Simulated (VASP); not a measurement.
# Zr3S2 (P-62m) in VASP: single point with PBE

Aim: the single point of Zr3S2 with PBE.

Everything below comes from runs of VASP 6.6.1. Logs are shortened: lines on timing, memory, paths and dates and some standing lists are left out, and cuts for length are marked.

## Step 1: The cell of the first run

The structure is hexagonal, space group P-62m (No. 189). The conventional cell has a = 5.780 Å, b = 5.780 Å, c = 3.430 Å, α = 90.00°, β = 90.00°, γ = 120.00°. Zr (site symmetry m2m) has 4 S at 2.61 Å and 8 Zr at 3.18 to 3.43 Å within 3.5 Å. S (site symmetry -6) has 6 Zr at 2.61 Å and 5 S at 3.34 to 3.43 Å within 3.5 Å.

## Step 2: Single point, PBE (atoms taken out)

File INCAR:

```
SYSTEM = Zr3S2
PREC = Accurate
ENCUT = 500
EDIFF = 1E-6
ISMEAR = 0
SIGMA = 0.2
LREAL = .FALSE.
LASPH = .TRUE.
NELM = 120
ALGO = Normal
ISIF = 2
LWAVE = .FALSE.
LCHARG = .FALSE.
GGA = PE
NBANDS = 32
GGA_COMPAT = .FALSE.
```

File KPOINTS:

```
regular mesh
0
G
  3 3 5
  0 0 0
```

File POSCAR:

```
Zr3S2
1.0
    5.7795779946      0.0000000000      0.0000000000
   -2.8897889973      5.0052613665      0.0000000000
    0.0000000000      0.0000000000      3.4296002963
Zr S
3 2
Direct
    0.3180561056      0.0000000000      0.0000000000
    0.6819438944      0.6819438944      0.0000000000
    0.0000000000      0.3180561056      0.0000000000
    0.6666666667      0.3333333333      0.5000000000
    0.3333333333      0.6666666667      0.5000000000
```

Potentials or basis: VASP PAW PBE potentials, release 64 (Zr_sv, S).

The run is started by

```sh
cat potpaw_PBE.64/Zr_sv/POTCAR potpaw_PBE.64/S/POTCAR > POTCAR
mpirun -np 1 vasp_std > vasp.out
```

OUTCAR:

```text
SYSTEM = Zr3S2
   PREC = Accurate
   ENCUT = 500
   EDIFF = 1E-6
   ISMEAR = 0
   LREAL = .FALSE.
   LASPH = .TRUE.
   NELM = 120
   ISIF = 2
   GGA = PE

 ion  position               nearest neighbor table
   1  0.318  0.000  0.000-   5 2.61   5 2.61   4 2.61   4 2.61   3 3.18   2 3.18   3 3.42   2 3.42
                             3 3.42   2 3.42
   2  0.682  0.682  0.000-   5 2.61   5 2.61   4 2.61   4 2.61   1 3.18   3 3.18   1 3.42   3 3.42
                             3 3.42   1 3.42
   3  0.000  0.318  0.000-   4 2.61   4 2.61   5 2.61   5 2.61   1 3.18   2 3.18   1 3.42   2 3.42
                             2 3.42   1 3.42
   4  0.667  0.333  0.500-   3 2.61   3 2.61   1 2.61   1 2.61   2 2.61   2 2.61
   5  0.333  0.667  0.500-   1 2.61   1 2.61   3 2.61   3 2.61   2 2.61   2 2.61

  LATTYP: Found a hexagonal cell.
 ALAT       =     5.7795779946
 C/A-ratio  =     0.5933997775

  Lattice vectors:

 A1 = (   5.7795779946,   0.0000000000,   0.0000000000)
 A2 = (  -2.8897889973,   5.0052613665,   0.0000000000)
 A3 = (   0.0000000000,   0.0000000000,   3.4296002963)

Analysis of symmetry for initial positions (statically):
=====================================================================
 Subroutine PRICEL returns:
 Original cell was already a primitive cell.

 Routine SETGRP: Setting up the symmetry group for a
 hexagonal supercell.

 Subroutine GETGRP returns: Found 12 space group operations
 (whereof 12 operations were pure point group operations)
 out of a pool of 24 trial point group operations.

The static configuration has the point symmetry D_3h.

Analysis of symmetry for dynamics (positions and initial velocities):
=====================================================================
 Subroutine PRICEL returns:
 Original cell was already a primitive cell.

 Routine SETGRP: Setting up the symmetry group for a
 hexagonal supercell.

 Subroutine GETGRP returns: Found 12 space group operations
 (whereof 12 operations were pure point group operations)
 out of a pool of 24 trial point group operations.

The dynamic configuration has the point symmetry D_3h.

 Subroutine INISYM returns: Found 12 space group operations
 (whereof 12 operations are pure point group operations),
 and found     1 'primitive' translations

----------------------------------------------------------------------------------------

                                     Primitive cell

  volume of cell :      99.2125

  direct lattice vectors                    reciprocal lattice vectors
     5.779577995  0.000000000  0.000000000     0.173023013  0.099894883  0.000000000
    -2.889788997  5.005261367  0.000000000     0.000000000  0.199789767  0.000000000
     0.000000000  0.000000000  3.429600296     0.000000000  0.000000000  0.291579168

  length of vectors
     5.779577995  5.779577995  3.429600296     0.199789767  0.199789767  0.291579168

  position of ions in fractional coordinates (direct lattice)
     0.318056106  0.000000000  0.000000000
     0.681943894  0.681943894  0.000000000
     0.000000000  0.318056106  0.000000000
     0.666666667  0.333333333  0.500000000
     0.333333333  0.666666667  0.500000000

  ion indices of the primitive-cell ions
   primitive index   ion index
                 1           1
                 2           2
                 3           3
                 4           4
                 5           5

----------------------------------------------------------------------------------------

 KPOINTS: regular mesh

Automatic generation of k-mesh.
 Grid dimensions read from file:
 generate k-points for:    3    3    5

 Generating k-lattice:

  Cartesian coordinates                     Fractional coordinates (reciprocal lattice)
     0.057674338  0.033298294  0.000000000     0.333333333  0.000000000  0.000000000
     0.000000000  0.066596589  0.000000000     0.000000000  0.333333333  0.000000000
     0.000000000  0.000000000  0.058315834     0.000000000  0.000000000  0.200000000

  Length of vectors
     0.066596589  0.066596589  0.058315834

  Shift w.r.t. Gamma in fractional coordinates (k-lattice)
     0.000000000  0.000000000  0.000000000

 Subroutine IBZKPT returns following result:
 ===========================================

 Found      9 irreducible k-points:

 Following reciprocal coordinates:
            Coordinates               Weight
  0.000000  0.000000  0.000000      1.000000
  0.333333  0.000000  0.000000      6.000000
  0.333333  0.333333  0.000000      2.000000
  0.000000  0.000000  0.200000      2.000000
  0.333333  0.000000  0.200000     12.000000
  0.333333  0.333333  0.200000      4.000000
  0.000000  0.000000  0.400000      2.000000
  0.333333  0.000000  0.400000     12.000000
  0.333333  0.333333  0.400000      4.000000
   k-points           NKPTS =      9   k-points in BZ     NKDIM =      9   number of bands    NBANDS=     32
   number of dos      NEDOS =    301   number of ions     NIONS =      5
   total plane-waves  NPLWV =  49392
   dimension x,y,z NGX =    42 NGY =   42 NGZ =   28
   dimension x,y,z NGXF=    84 NGYF=   84 NGZF=   56
   ions per type =               3   2
   NGX,Y,Z   is equivalent  to a cutoff of  12.08, 12.08, 13.57 a.u.
   NGXF,Y,Z  is equivalent  to a cutoff of  24.16, 24.16, 27.15 a.u.
 SYSTEM =  Zr3S2
   PREC   = accura    normal or accurate (medium, high low for compatibility)
   ISTART =      0    job   : 0-new  1-cont  2-samecut
   ICHARG =      2    charge: 1-file 2-atom 10-const
   ISPIN  =      1    spin polarized calculation?
   LNONCOLLINEAR =      F non collinear calculations
   LSORBIT =      F    spin-orbit coupling
   LASPH  =      T    aspherical Exc in radial PAW
   ENCUT  =  500.0 eV  36.75 Ry    6.06 a.u.  10.54 10.54  6.25*2*pi/ulx,y,z
   NELM   =    120;   NELMIN=  2; NELMDL= -5     # of ELM steps
   EDIFF  = 0.1E-05   stopping-criterion for ELM
   LREAL  =      F    real-space projection
   EDIFFG = 0.1E-04   stopping-criterion for IOM
   NSW    =      0    number of steps for IOM
   IBRION =     -1    ionic relax: 0-MD 1-quasi-New 2-CG
   NFREE  =      0    steps in history (QN), initial steepest desc. (CG)
   ISIF   =      2    stress and relaxation
   ISYM   =      2    0-nonsym 1-usesym 2-fastsym
   POTIM  = 0.5000    time-step for ionic-motion
   TEBEG  =    0.0;   TEEND  =   0.0 temperature during run
   PSTRESS=    0.0 pullay stress
   NELECT =      48.0000    total number of electrons
   NUPDOWN=      -1.0000    fix difference up-down
   EMIN   =  10.00;   EMAX   =-10.00  energy-range for DOS
   EFERMI =   0.00;   METHOD = LEGACY
   ISMEAR =     0;   SIGMA  =   0.20  broadening in eV -4-tet -1-fermi 0-gaus
   EFERMI_NEDOS =   21; number of points for ismear=-14 and -15
   IALGO  =     38    algorithm
   IMIX   =      4    mixing-type and parameters
     AMIX     =   0.40;   BMIX     =  1.00
     AMIX_MAG =   1.60;   BMIX_MAG =  1.00
  volume/ion in A,a.u.               =      19.84       133.90
  Fermi-wavevector in a.u.,A,eV,Ry     =   1.285187  2.428652 22.472832  1.651707
  Thomas-Fermi vector in A             =   2.417337
   LORBIT       =      0    0 simple, 1 ext, 2 COOP (PROOUT), +10 PAW based schemes
   GGA     = PE    functional components
   LHFCALC =     F    Hartree Fock is set to
   AEXX    =    0.0000 exact exchange contribution
   IVDW    =     0    specifies the selected vdW correction
   LEPSILON=     F    determine dielectric tensor
   LRPA    =     F    only Hartree local field effects (RPA)
 non-spin polarized calculation
 Gauss-broadening in eV      SIGMA  =   0.20
  energy-cutoff  :      500.00
  volume of cell :       99.21
 maximum number of plane-waves:      2545
 NGX is ok and might be reduce to    42

 number of electron      47.9999999 magnetization

 Free energy of the ion-electron system (eV)
  ---------------------------------------------------
  ext. energy  EPLUGINS =         0.00000000
  ---------------------------------------------------
  free energy    TOTEN  =       -39.28209265 eV

  energy without entropy =      -39.22273377  energy(sigma->0) =      -39.25241321

 E-fermi :   9.2032     XC(G=0): -11.0501

 val. band max:        9.1342781863   @ k =   0.0000   0.0000   0.2000
 cond. band min:       9.2673988061   @ k =   0.3333   0.0000   0.2000
 fundamental gap:      0.1331206197
 Fermi energy:         9.2031959704

 k-point     1 :       0.0000    0.0000    0.0000
  band No.  band energies     occupation
      1     -39.8854      2.00000
      2     -39.8125      2.00000
      3     -39.8125      2.00000
      4     -18.0923      2.00000
      5     -18.0674      2.00000
      6     -18.0422      2.00000
[... 24 lines left out ...]
     31      11.7741      0.00000
     32      11.7747      0.00000

 k-point     2 :       0.3333    0.0000    0.0000
  band No.  band energies     occupation
      1     -39.8663      2.00000
      2     -39.8263      2.00000
      3     -39.8179      2.00000
      4     -18.2223      2.00000
      5     -18.1016      2.00000
      6     -17.8975      2.00000
[... 24 lines left out ...]
     31      11.8312      0.00000
     32      12.5185      0.00000

 k-point     3 :       0.3333    0.3333    0.0000
  band No.  band energies     occupation
      1     -39.8492      2.00000
      2     -39.8307      2.00000
      3     -39.8307      2.00000
      4     -18.1295      2.00000
      5     -18.1295      2.00000
      6     -18.0353      2.00000
[... 24 lines left out ...]
     31      12.2102      0.00000
     32      12.3262      0.00000

 k-point     4 :       0.0000    0.0000    0.2000
  band No.  band energies     occupation
      1     -39.8771      2.00000
      2     -39.8050      2.00000
      3     -39.8050      2.00000
      4     -18.0711      2.00000
      5     -18.0623      2.00000
      6     -18.0261      2.00000
[... 129 lines left out ...]
     31      12.6388      0.00000
     32      13.0264      0.00000

 k-point     8 :       0.3333    0.0000    0.4000
  band No.  band energies     occupation
      1     -39.8454      2.00000
      2     -39.8062      2.00000
      3     -39.7981      2.00000
      4     -18.2090      2.00000
      5     -18.1512      2.00000
      6     -18.1215      2.00000
[... 24 lines left out ...]
     31      12.6597      0.00000
     32      13.1806      0.00000

 k-point     9 :       0.3333    0.3333    0.4000
  band No.  band energies     occupation
      1     -39.8291      2.00000
      2     -39.8104      2.00000
      3     -39.8104      2.00000
      4     -18.1506      2.00000
      5     -18.1506      2.00000
      6     -18.1358      2.00000
[... 24 lines left out ...]
     31      12.1794      0.00000
     32      12.1794      0.00000

------------------------ aborting loop because EDIFF is reached ----------------------------------------

  FORCE on cell =-STRESS in cart. coord.  units (eV):
  Direction    XX          YY          ZZ          XY          YZ          ZX
  --------------------------------------------------------------------------------------
  -------------------------------------------------------------------------------------
  Total        0.4017895      0.4017895      0.0476460      0.0000000      0.0000000      0.0000000
  in kB        6.4884765      6.4884765      0.7694326      0.0000000      0.0000000      0.0000000
  external PRESSURE =       4.5821285 kB  Pullay stress =       0.0000000 kB

 VOLUME and BASIS-vectors are now :
 -----------------------------------------------------------------------------
  energy-cutoff  :      500.00
  volume of cell :       99.21
      direct lattice vectors                 reciprocal lattice vectors
     5.779577995  0.000000000  0.000000000     0.173023013  0.099894883  0.000000000
    -2.889788997  5.005261367  0.000000000     0.000000000  0.199789767  0.000000000
     0.000000000  0.000000000  3.429600296     0.000000000  0.000000000  0.291579168

 POSITION                                       TOTAL-FORCE (eV/Angst)
 -----------------------------------------------------------------------------------
      1.83823      0.00000      0.00000         0.059377      0.000000      0.000000
      1.97067      3.41331      0.00000        -0.029689     -0.051422      0.000000
     -0.91912      1.59195      0.00000        -0.029689      0.051422      0.000000
      2.88979      1.66842      1.71480        -0.000000      0.000000      0.000000
     -0.00000      3.33684      1.71480        -0.000000      0.000000      0.000000
 -----------------------------------------------------------------------------------
    total drift:                               -0.000000     -0.000000      0.000000

  FREE ENERGIE OF THE ION-ELECTRON SYSTEM (eV)
  ---------------------------------------------------
  free  energy   TOTEN  =       -39.2820926507 eV

  energy  without entropy=      -39.2227337747  energy(sigma->0) =      -39.25241321
```

It took 25 s on 1 thread of Intel Xeon 8481C, shared host; peak memory 0.21 GiB.

What came out:

- Free energy: -39.2821 eV
- Pressure: 0.5 GPa
- Largest force: 0.059 eV/Å
- Band gap on the k mesh: zero (bands 24 and 25 overlap by 0.01 eV)

Forces on the atoms (eV/Å):
```
Zr   0.059  0.000  0.000
Zr  -0.030 -0.051  0.000
Zr  -0.030  0.051  0.000
S    0.000  0.000  0.000
S    0.000  0.000  0.000
```

Levels at points of the mesh, in eV from the Fermi level:
```tsv
k point	band 22	band 23	band 24	band 25	band 26	band 27
(0.00, 0.00, 0.00)	-2.04	-0.43	-0.43	0.62	0.62	1.38
```

Caveat: the k points lie up to 0.42 Å⁻¹ apart; the cell differs from its parent crystal (atoms taken out).

The gap in the log of VASP goes by the Fermi energy; the results here count the filled bands.